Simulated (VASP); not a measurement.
# ZrB (Fm-3m) in VASP: further runs

The runs below take ZrB through vibrations by perturbation theory, elastic constants, with PBEsol.

Program: VASP 6.6.1. These are calculated values, not measurements. Logs are shortened: lines on timing, memory, paths and dates and some standing lists are left out, and cuts for length are marked.

## 1. The cell of the first run

The structure is cubic, space group Fm-3m (No. 225). The conventional cell has a = 4.650 Å, b = 4.650 Å, c = 4.650 Å, α = 90.00°, β = 90.00°, γ = 90.00°. Within 3.1 Å of Zr (site symmetry m-3m) lie 6 B at 2.33 Å. Within 3.1 Å of B (site symmetry m-3m) lie 6 Zr at 2.33 Å.

## 2. Vibrations by perturbation theory, PBEsol

Contents of INCAR:

```
SYSTEM = ZrB
PREC     = Accurate       ! precision mode
ENCUT    = 500            ! plane-wave cutoff, eV
EDIFF    = 1E-8           ! SCF threshold, eV
ISMEAR   = -1             ! smearing method
SIGMA    = 0.05           ! smearing width, eV
LREAL    = .False.        ! projectors in reciprocal space
LASPH    = .True.         ! aspherical terms in the spheres
NELM     = 120            ! most SCF steps
ALGO     = Normal         ! electronic algorithm
ISIF     = 2              ! what is computed and relaxed
LWAVE    = .False.        ! write WAVECAR
LCHARG   = .True.         ! write CHGCAR
GGA      = PS             ! functional
IBRION   = 8              ! ionic algorithm
NSW      = 1              ! ionic steps
GGA_COMPAT= .False.
```

Contents of KPOINTS:

```
regular mesh
0
Gamma
  7 7 7
  0 0 0
```

Contents of POSCAR:

```
ZrB
1.0
    0.0000000000      2.3250000000      2.3250000000
    2.3250000000      0.0000000000      2.3250000000
    2.3250000000      2.3250000000      0.0000000000
Zr B
1 1
Direct
    0.0000000000      0.0000000000      0.0000000000
    0.5000000000      0.5000000000      0.5000000000
```

Potentials or basis: VASP PAW PBE potentials, release 64 (Zr_sv, B).

Launch:

```console
$ cat potpaw_PBE.64/Zr_sv/POTCAR potpaw_PBE.64/B/POTCAR > POTCAR
$ mpirun -np 1 vasp_std > vasp.out
```

OUTCAR:

```text
SYSTEM = ZrB
   PREC = Accurate
   ENCUT = 500
   EDIFF = 1E-8
   ISMEAR = -1
   LREAL = .False.
   LASPH = .True.
   NELM = 120
   ISIF = 2
   GGA = PS
   IBRION = 8
   NSW = 1

 ion  position               nearest neighbor table
   1  0.000  0.000  0.000-   2 2.33   2 2.33   2 2.33   2 2.33   2 2.33   2 2.33
   2  0.500  0.500  0.500-   1 2.33   1 2.33   1 2.33   1 2.33   1 2.33   1 2.33

  LATTYP: Found a face centered cubic cell.
 ALAT       =     4.6500000000

  Lattice vectors:

 A1 = (   0.0000000000,   2.3250000000,   2.3250000000)
 A2 = (   2.3250000000,   0.0000000000,   2.3250000000)
 A3 = (   2.3250000000,   2.3250000000,   0.0000000000)

Analysis of symmetry for initial positions (statically):
=====================================================================
 Subroutine PRICEL returns:
 Original cell was already a primitive cell.

 Routine SETGRP: Setting up the symmetry group for a
 face centered cubic supercell.

 Subroutine GETGRP returns: Found 48 space group operations
 (whereof 48 operations were pure point group operations)
 out of a pool of 48 trial point group operations.

The static configuration has the point symmetry O_h .

Analysis of symmetry for dynamics (positions and initial velocities):
=====================================================================
 Subroutine PRICEL returns:
 Original cell was already a primitive cell.

 Routine SETGRP: Setting up the symmetry group for a
 face centered cubic supercell.

 Subroutine GETGRP returns: Found 48 space group operations
 (whereof 48 operations were pure point group operations)
 out of a pool of 48 trial point group operations.

The dynamic configuration has the point symmetry O_h .

 Subroutine INISYM returns: Found 48 space group operations
 (whereof 48 operations are pure point group operations),
 and found     1 'primitive' translations

[... 433 lines left out ...]
  external PRESSURE =     295.2489747 kB  Pullay stress =       0.0000000 kB

 VOLUME and BASIS-vectors are now :
 -----------------------------------------------------------------------------
  energy-cutoff  :      500.00
  volume of cell :       25.14
      direct lattice vectors                 reciprocal lattice vectors
     0.000000000  2.325000000  2.325000000    -0.215053763  0.215053763  0.215053763
     2.325000000  0.000000000  2.325000000     0.215053763 -0.215053763  0.215053763
     2.325000000  2.325000000  0.000000000     0.215053763  0.215053763 -0.215053763

 POSITION                                       TOTAL-FORCE (eV/Angst)
 -----------------------------------------------------------------------------------
      0.00000      0.00000      0.00000         0.000000      0.000000      0.000000
      2.32500      2.32500      2.32500         0.000000      0.000000      0.000000
 -----------------------------------------------------------------------------------
    total drift:                                0.000000     -0.000000     -0.000000

  FREE ENERGIE OF THE ION-ELECTRON SYSTEM (eV)
  ---------------------------------------------------
  free  energy   TOTEN  =       -16.6101740783 eV

  energy  without entropy=      -16.5953121357  energy(sigma->0) =      -16.60274311

[... ionic steps 2 to 3 ...]

--------------------------------------- Ionic step        4  -------------------------------------------

------------------------ aborting loop because EDIFF is reached ----------------------------------------

[... ionic steps 5 to 6 ...]

--------------------------------------- Ionic step        7  -------------------------------------------

 Free energy of the ion-electron system (eV)
  ---------------------------------------------------
  ---------------------------------------------------
  free energy    TOTEN  =        -0.04212067 eV

  energy without entropy =       -0.04212067

------------------------ aborting loop because EDIFF is reached ----------------------------------------

 INTERNAL STRAIN TENSOR  FOR ION    2  DIRECTION 1   (eV/Angst):
 -----------------------------------------------------------------------------
     0.01061 -0.00000  0.00000
    -0.00000 -0.00950  0.00000
     0.00000  0.00000 -0.00950

 INTERNAL STRAIN TENSOR FOR ION    2 for displacements in x,y,z  (eV/Angst):
          X           Y           Z          XY          YZ          ZX
  --------------------------------------------------------------------------------
  x     0.00000     0.00000     0.00000     0.00000     0.00000     0.00000
  y     0.00000     0.00000     0.00000     0.00000     0.00000     0.00000
  z     0.00000     0.00000     0.00000     0.00000     0.00000     0.00000

 SECOND DERIVATIVES (NOT SYMMETRIZED)
 ------------------------------------
               1X          1Y          1Z          2X          2Y          2Z
  1X    -9.501927    0.000000    0.000000    9.501927    0.000000    0.000000
  1Y     0.000000   -9.501927    0.000000    0.000000    9.501927    0.000000
  1Z     0.000000    0.000000   -9.501927    0.000000    0.000000    9.501927
  2X     9.499792    0.000000    0.000000   -9.499792    0.000000    0.000000
  2Y     0.000000    9.499792    0.000000    0.000000   -9.499792    0.000000
  2Z     0.000000    0.000000    9.499792    0.000000    0.000000   -9.499792

 Eigenvectors and eigenvalues of the dynamical matrix
 ----------------------------------------------------

   1 f  =   15.498870 THz    97.382272 2PiTHz  516.986651 cm-1    64.098147 meV
             X         Y         Z           dx          dy          dz
      0.000000  0.000000  0.000000     0.000000    0.325538   -0.000000
      2.325000  2.325000  2.325000     0.000000   -0.945529   -0.000000
[... 21 lines left out ...]
   6 f/i=    0.000536 THz     0.003368 2PiTHz    0.017878 cm-1     0.002217 meV
             X         Y         Z           dx          dy          dz
      0.000000  0.000000  0.000000    -0.832739   -0.176989    0.411394
      2.325000  2.325000  2.325000    -0.286706   -0.060936    0.141640

--------------------------------------------------------------------------------------------------------

 ELASTIC MODULI CONTR FROM IONIC RELAXATION (kBar)
 Direction    XX          YY          ZZ          XY          YZ          ZX
 --------------------------------------------------------------------------------
 XX           0.0000      0.0000      0.0000      0.0000      0.0000      0.0000
 YY           0.0000      0.0000      0.0000      0.0000      0.0000      0.0000
 ZZ           0.0000      0.0000      0.0000      0.0000      0.0000      0.0000
 XY           0.0000      0.0000      0.0000      0.0000      0.0000      0.0000
 YZ           0.0000      0.0000      0.0000      0.0000      0.0000      0.0000
 ZX           0.0000      0.0000      0.0000      0.0000      0.0000      0.0000
 --------------------------------------------------------------------------------
```

It took 60 s on 1 thread of Intel Xeon Platinum 8259CL at 2.50GHz (Skylake/Cascade Lake), shared host; peak memory 0.16 GiB.

Results:

```yaml
Highest_phonon_frequency_at_Γ_LO-TO_splitting_left_out: 517 cm⁻¹
```

Phonon frequencies in cm⁻¹ (negative: imaginary):
```
              q point        frequencies
(0.000, 0.000, 0.000)  0 0 0 517 517 517
```

Caveat: the cell wasn't relaxed at this level first, which shifts response properties; the PAW data sets were made with another functional, which shifts forces and pressure a little.

## 3. Elastic constants, PBEsol

Contents of INCAR:

```
SYSTEM = ZrB
PREC = Accurate
ENCUT = 500
EDIFF = 1E-8
ISMEAR = -1
SIGMA = 0.05
LREAL = .FALSE.
LASPH = .TRUE.
NELM = 120
ALGO = Normal
ISIF = 3
LWAVE = .FALSE.
LCHARG = .TRUE.
GGA = PS
NBANDS = 14
IBRION = 6
NFREE = 2
POTIM = 0.015
NSW = 1
GGA_COMPAT = .FALSE.
```

Contents of KPOINTS:

```
regular mesh
0
G
  7 7 7
  0 0 0
```

POSCAR is that of step 2.

Potentials or basis: VASP PAW PBE potentials, release 64 (Zr_sv, B).

Launch:

```console
$ cat potpaw_PBE.64/Zr_sv/POTCAR potpaw_PBE.64/B/POTCAR > POTCAR
$ mpirun -np 1 vasp_std > vasp.out
```

Wall time 2.7 min (1 thread of Intel Xeon Platinum 8259CL at 2.50GHz (Skylake/Cascade Lake), shared host); peak memory 0.19 GiB.

The run converged. Its results:

| Item | Value |
| --- | --- |
| Elastic constants C11, C12, C44 | 596, 113, 11 GPa |
| Voigt bulk modulus | 274 GPa |
| Highest phonon frequency at Γ, LO-TO splitting left out | 517 cm⁻¹ |

Phonon frequencies in cm⁻¹ (negative: imaginary):
| q point | frequencies |
| --- | --- |
| (0.000, 0.000, 0.000) | 0 0 0 517 517 517 |

Elastic tensor in Voigt notation (GPa, in the Cartesian axes of the cell as first typed):
```
596 113 113   0   0   0
113 596 113   0   0   0
113 113 596   0   0   0
  0   0   0  11   0   0
  0   0   0   0  11   0
  0   0   0   0   0  11
```

Clamped-ion elastic tensor (GPa):
```
596 113 113   0   0   0
113 596 113   0   0   0
113 113 596   0   0   0
  0   0   0  11   0   0
  0   0   0   0  11   0
  0   0   0   0   0  11
```

Pressure term: the cell is under a pressure of 29.5 GPa, the mean of the first three numbers on the first "in kB" line of OUTCAR. By the convention of its IBRION = 6 tables, VASP leaves the pressure out of the nine constants of the upper-left block (C11, C12, …, C33). The slopes of stress against strain, which give the moduli and decide stability, include it. So 29.5 GPa was added to those nine, and the others, such as C44, are unchanged. That makes C11 596 GPa in place of 567, and the Voigt bulk modulus 274 GPa in place of 244.

Caveat: the cell is under stress, which shifts elastic constants; the PAW data sets were made with another functional, which shifts forces and pressure a little.
